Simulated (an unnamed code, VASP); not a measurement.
**TaN: VASP beside the unnamed code**

```
CELL_PARAMETERS angstrom
5.17916 0.00000 0.00000
-2.58958 4.48529 0.00000
0.00000 0.00000 2.89533
ATOMIC_POSITIONS crystal
Ta 0.00000 0.00000 0.00000
Ta 0.33333 0.66667 0.50000
Ta 0.66667 0.33333 0.50000
N 0.39333 0.00000 0.00000
N 0.60667 0.60667 0.00000
N 0.00000 0.39333 0.00000
```

Alike in both runs: functional PBEsol; k mesh 9 × 9 × 12; occupations fermi-dirac, width 0.15 eV; no spin polarisation.

The unnamed code relaxed the structure, and its values are those at the end. VASP's run is a single point on that final structure, the one shown.

|  | VASP | unnamed code |
| --- | --- | --- |
| version | VASP 6.6.1 | unnamed code |
| potentials or method | VASP PAW PBE potentials, release 64 (Ta_sv_GW, N) | scalar-relativistic, plane waves, PAW |
| plane-wave cutoff (eV) | 700 | 420 |
| valence electrons in the cell | 54 | 54 |

|  | VASP | unnamed code | unnamed code less VASP |
| --- | --- | --- | --- |
| gap on the k mesh at the Fermi level (eV) | none | none | - |
| pressure (GPa) | 0.2 | 0.0 | -0.17 |

VASP's potentials were made for PBE, not for PBEsol, and the unnamed code warns of the same on its side. A gap of «none» marks a metal or a gap that the smearing closes. The functional is the same, so the differences come from potentials, cutoffs and numerics.

Spin-orbit coupling is off throughout.

Cost of the runs:

- unnamed code: 19 s of wall time on 4 threads of an Arm Neoverse V2, started by `dft run input.yaml --threads 4 --pin off --max-ram 10240MiB --backend cpu --events-out ev --progress --plain --runs-dir out`.

Each run was timed once on a host shared with other jobs, which can slow it. The unnamed code's time covers its whole relaxation, of 5 steps. The unnamed code was a development build. These times show the scale of the cost.
